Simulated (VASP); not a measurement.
# Os (P6_3/mmc) in VASP: further runs

Runs on Os. Level: PBEsol. Tasks: electric field gradients.

All numbers are computed with VASP 6.6.1; they aren't measurements. Logs are shortened: lines on timing, memory, paths and dates and some standing lists are left out, and cuts for length are marked.

### Step 1. The cell of the first run

Symmetry: P6_3/mmc, No. 194, hexagonal system. The conventional cell has a = 2.678 Å, b = 2.678 Å, c = 4.232 Å, α = 90.00°, β = 90.00°, γ = 120.00°. Os (site symmetry -6m2) has 12 Os at 2.62 to 2.68 Å within 3.5 Å.

### Step 2. Electric field gradients, PBEsol (13.14 Å³/atom)

INCAR reads:

```
PREC     = Accurate       # precision mode
ENCUT    = 520            # plane-wave cutoff, eV
EDIFF    = 1E-8           # SCF threshold, eV
ISMEAR   = -1             # smearing method
SIGMA    = 0.05           # smearing width, eV
LREAL    = False          # projectors in reciprocal space
LASPH    = True           # aspherical terms in the spheres
NELM     = 120            # most SCF steps
ALGO     = Normal         # electronic algorithm
ISIF     = 2              # what is computed and relaxed
LWAVE    = False          # write WAVECAR
LCHARG   = False          # write CHGCAR
GGA      = PS             # functional
LEFG     = True         
NBANDS   = 15             # bands
GGA_COMPAT= False
```

KPOINTS reads:

```
regular mesh
0
Gamma
  15 15 9
```

POSCAR reads:

```
Os
1.0
    2.6782863558      0.0000000000      0.0000000000
   -1.3391431780      2.3194640228      0.0000000000
    0.0000000000      0.0000000000      4.2315181138
Os
2
Direct
    0.3333333333      0.6666666667      0.2500000000
    0.6666666667      0.3333333333      0.7500000000
```

Potentials or basis: VASP PAW PBE potentials, release 64 (Os).

Launch:

```console
$ cat potpaw_PBE.64/Os/POTCAR > POTCAR
$ mpirun -np 1 vasp_std > vasp.out
```

OUTCAR:

```text
PREC = Accurate
   ENCUT = 520
   EDIFF = 1E-8
   ISMEAR = -1
   LREAL = False
   LASPH = True
   NELM = 120
   ISIF = 2
   GGA = PS

 ion  position               nearest neighbor table
   1  0.333  0.667  0.250-   2 2.62   2 2.62   2 2.62   2 2.62   2 2.62   2 2.62
   2  0.667  0.333  0.750-   1 2.62   1 2.62   1 2.62   1 2.62   1 2.62   1 2.62

  LATTYP: Found a hexagonal cell.
 ALAT       =     2.6782863558
 C/A-ratio  =     1.5799349105

  Lattice vectors:

 A1 = (   2.6782863558,   0.0000000000,   0.0000000000)
 A2 = (  -1.3391431780,   2.3194640228,   0.0000000000)
 A3 = (   0.0000000000,   0.0000000000,   4.2315181138)

Analysis of symmetry for initial positions (statically):
=====================================================================
 Subroutine PRICEL returns:
 Original cell was already a primitive cell.

 Routine SETGRP: Setting up the symmetry group for a
 hexagonal supercell.

 Subroutine GETGRP returns: Found 24 space group operations
 (whereof 12 operations were pure point group operations)
 out of a pool of 24 trial point group operations.

The static configuration has the point symmetry D_3d.
 The point group associated with its full space group is D_6h.

Analysis of symmetry for dynamics (positions and initial velocities):
=====================================================================
 Subroutine PRICEL returns:
 Original cell was already a primitive cell.

 Routine SETGRP: Setting up the symmetry group for a
 hexagonal supercell.

 Subroutine GETGRP returns: Found 24 space group operations
 (whereof 12 operations were pure point group operations)
 out of a pool of 24 trial point group operations.

The dynamic configuration has the point symmetry D_3d.
 The point group associated with its full space group is D_6h.

 Subroutine INISYM returns: Found 24 space group operations
 (whereof 12 operations are pure point group operations),
 and found     1 'primitive' translations

----------------------------------------------------------------------------------------

                                     Primitive cell

  volume of cell :      26.2870

  direct lattice vectors                    reciprocal lattice vectors
     2.678286356  0.000000000  0.000000000     0.373373070  0.215567043  0.000000000
    -1.339143178  2.319464023  0.000000000     0.000000000  0.431134085  0.000000000
     0.000000000  0.000000000  4.231518114     0.000000000  0.000000000  0.236321805

  length of vectors
     2.678286356  2.678286356  4.231518114     0.431134085  0.431134085  0.236321805

  position of ions in fractional coordinates (direct lattice)
     0.333333333  0.666666667  0.250000000
     0.666666667  0.333333333  0.750000000

  ion indices of the primitive-cell ions
   primitive index   ion index
                 1           1
                 2           2

----------------------------------------------------------------------------------------

 KPOINTS: regular mesh

Automatic generation of k-mesh.
 Grid dimensions read from file:
 generate k-points for:   15   15    9

 Generating k-lattice:

  Cartesian coordinates                     Fractional coordinates (reciprocal lattice)
     0.024891538  0.014371136  0.000000000     0.066666667  0.000000000  0.000000000
     0.000000000  0.028742272  0.000000000     0.000000000  0.066666667  0.000000000
     0.000000000  0.000000000  0.026257978     0.000000000  0.000000000  0.111111111

  Length of vectors
     0.028742272  0.028742272  0.026257978

  Shift w.r.t. Gamma in fractional coordinates (k-lattice)
     0.000000000  0.000000000  0.000000000

 Subroutine IBZKPT returns following result:
 ===========================================

 Found    135 irreducible k-points:

[... 35 lines left out ...]
 SYSTEM =  unknown system
   PREC   = accura    normal or accurate (medium, high low for compatibility)
   ISTART =      0    job   : 0-new  1-cont  2-samecut
   ICHARG =      2    charge: 1-file 2-atom 10-const
   ISPIN  =      1    spin polarized calculation?
   LNONCOLLINEAR =      F non collinear calculations
   LSORBIT =      F    spin-orbit coupling
   LASPH  =      T    aspherical Exc in radial PAW
   ENCUT  =  520.0 eV  38.22 Ry    6.18 a.u.   4.98  4.98  7.87*2*pi/ulx,y,z
   NELM   =    120;   NELMIN=  2; NELMDL= -5     # of ELM steps
   EDIFF  = 0.1E-07   stopping-criterion for ELM
   LREAL  =      F    real-space projection
   EDIFFG = 0.1E-06   stopping-criterion for IOM
   NSW    =      0    number of steps for IOM
   IBRION =     -1    ionic relax: 0-MD 1-quasi-New 2-CG
   NFREE  =      0    steps in history (QN), initial steepest desc. (CG)
   ISIF   =      2    stress and relaxation
   ISYM   =      2    0-nonsym 1-usesym 2-fastsym
   POTIM  = 0.5000    time-step for ionic-motion
   TEBEG  =    0.0;   TEEND  =   0.0 temperature during run
   PSTRESS=    0.0 pullay stress
   NELECT =      16.0000    total number of electrons
   NUPDOWN=      -1.0000    fix difference up-down
   EMIN   =  10.00;   EMAX   =-10.00  energy-range for DOS
   EFERMI =   0.00;   METHOD = LEGACY
   ISMEAR =    -1;   SIGMA  =   0.05  broadening in eV -4-tet -1-fermi 0-gaus
   EFERMI_NEDOS =   21; number of points for ismear=-14 and -15
   IALGO  =     38    algorithm
   IMIX   =      4    mixing-type and parameters
     AMIX     =   0.40;   BMIX     =  1.00
     AMIX_MAG =   1.60;   BMIX_MAG =  1.00
  volume/ion in A,a.u.               =      13.14        88.70
  Fermi-wavevector in a.u.,A,eV,Ry     =   1.387398  2.621803 26.189507  1.924874
  Thomas-Fermi vector in A             =   2.511623
   LORBIT       =      0    0 simple, 1 ext, 2 COOP (PROOUT), +10 PAW based schemes
   GGA     = PS    functional components
   LHFCALC =     F    Hartree Fock is set to
   AEXX    =    0.0000 exact exchange contribution
   IVDW    =     0    specifies the selected vdW correction
   LEPSILON=     F    determine dielectric tensor
   LRPA    =     F    only Hartree local field effects (RPA)
 non-spin polarized calculation
  energy-cutoff  :      520.00
  volume of cell :       26.29
 maximum number of plane-waves:       726
 NGX is ok and might be reduce to    20

 number of electron      16.0000001 magnetization

 Free energy of the ion-electron system (eV)
  ---------------------------------------------------
  ext. energy  EPLUGINS =         0.00000000
  ---------------------------------------------------
  free energy    TOTEN  =       -24.36447631 eV

  energy without entropy =      -24.35708453  energy(sigma->0) =      -24.36078042

 E-fermi :  10.2761     XC(G=0): -14.5112

 val. band max:       10.2469001435   @ k =   0.0667   0.0667   0.3333
 cond. band min:      10.2862925519   @ k =   0.1333   0.0000   0.3333
 fundamental gap:      0.0393924085
 Fermi energy:        10.2761186604

 k-point     1 :       0.0000    0.0000    0.0000
  band No.  band energies     occupation
      1      -1.2887      2.00000
      2       1.8374      2.00000
      3       6.9109      2.00000
      4       6.9109      2.00000
      5       7.2002      2.00000
      6       7.8495      2.00000
      7       7.8495      2.00000
      8       8.5738      2.00000
      9       8.5738      2.00000
     10      10.3008      0.75802
     11      12.1437      0.00000
     12      12.1437      0.00000
     13      20.0922      0.00000
     14      24.2816      0.00000
[... 401 lines left out ...]
      2       3.6107      2.00000
      3       3.7559      2.00000
      4       6.0004      2.00000
      5       6.2497      2.00000
      6       7.0935      2.00000
      7       8.4925      2.00000
      8      11.8703      0.00000
      9      12.5469      0.00000
     10      12.7778      0.00000
     11      15.7871      0.00000
     12      16.4995      0.00000
     13      18.9673      0.00000
     14      22.2816      0.00000
     15      25.0428      0.00000

 [... further k-points ...]

------------------------ aborting loop because EDIFF is reached ----------------------------------------

  FORCE on cell =-STRESS in cart. coord.  units (eV):
  Direction    XX          YY          ZZ          XY          YZ          ZX
  --------------------------------------------------------------------------------------
  -------------------------------------------------------------------------------------
  Total        4.5679976      4.5679976      4.9772201     -0.0000000      0.0000000      0.0000000
  in kB      278.4169042    278.4169042    303.3587831     -0.0000000      0.0000000      0.0000000
  external PRESSURE =     286.7308638 kB  Pullay stress =       0.0000000 kB

 VOLUME and BASIS-vectors are now :
 -----------------------------------------------------------------------------
  energy-cutoff  :      520.00
  volume of cell :       26.29
      direct lattice vectors                 reciprocal lattice vectors
     2.678286356  0.000000000  0.000000000     0.373373070  0.215567043  0.000000000
    -1.339143178  2.319464023  0.000000000     0.000000000  0.431134085  0.000000000
     0.000000000  0.000000000  4.231518114     0.000000000  0.000000000  0.236321805

 POSITION                                       TOTAL-FORCE (eV/Angst)
 -----------------------------------------------------------------------------------
     -0.00000      1.54631      1.05788         0.000000      0.000000      0.000000
      1.33914      0.77315      3.17364        -0.000000     -0.000000     -0.000000
 -----------------------------------------------------------------------------------
    total drift:                                0.000000     -0.000000     -0.000000

  FREE ENERGIE OF THE ION-ELECTRON SYSTEM (eV)
  ---------------------------------------------------
  free  energy   TOTEN  =       -24.3644763136 eV

  energy  without entropy=      -24.3570845311  energy(sigma->0) =      -24.36078042

 Electric field gradients (V/A^2)
---------------------------------------------------------------------
 ion       V_xx      V_yy      V_zz      V_xy      V_xz      V_yz
---------------------------------------------------------------------
   1      44.085    44.085   -88.170     0.000     0.000    -0.000
   2      44.085    44.085   -88.170     0.000    -0.000     0.000
---------------------------------------------------------------------

 Electric field gradients after diagonalization (V/A^2)
 (convention: |V_zz| > |V_xx| > |V_yy|)
----------------------------------------------------------------------
 ion       V_xx      V_yy      V_zz     asymmetry (V_yy - V_xx)/ V_zz
----------------------------------------------------------------------
   1      44.086    44.085   -88.170       0.000
   2      44.086    44.085   -88.170       0.000
----------------------------------------------------------------------

           NMR quadrupolar parameters

 Cq : quadrupolar parameter    Cq=e*Q*V_zz/h
 eta: asymmetry parameters     (V_yy - V_xx)/ V_zz
 Q  : nuclear electric quadrupole moment in mb (millibarn)
----------------------------------------------------------------------
 ion       Cq(MHz)       eta       Q (mb)
----------------------------------------------------------------------
   1      -0.213       0.000       1.000
   2      -0.213       0.000       1.000
----------------------------------------------------------------------
```

Wall time 51 s (1 thread of Intel Xeon (Emerald Rapids), shared host); peak memory 0.17 GiB.

Results:

| Property | Result |
| --- | --- |
| Free energy | -24.3645 eV |
| Pressure | 28.7 GPa |
| Band gap on the k mesh | zero (bands 8 and 9 overlap by 4.23 eV) |
| Largest electric field gradient by atom | Os -88.2 V/Å² |

Electric field gradients, principal values (V/Å²):
```tsv
atom	least	middle	greatest (by size)
1 Os	44.085	44.086	-88.170
2 Os	44.085	44.086	-88.170
```

Caveat: the cell stands under pressure; without QUAD_EFG the Cq values of the log hold for a quadrupole moment of 1 mb, not for the nuclei; the PAW data sets were made with another functional, which shifts forces and pressure a little; spin-orbit coupling is left out, which moves the levels of the heavy elements.

(Part 1 of 2 ends here.)

The gap in the log of VASP goes by the Fermi energy; the results here count the filled bands.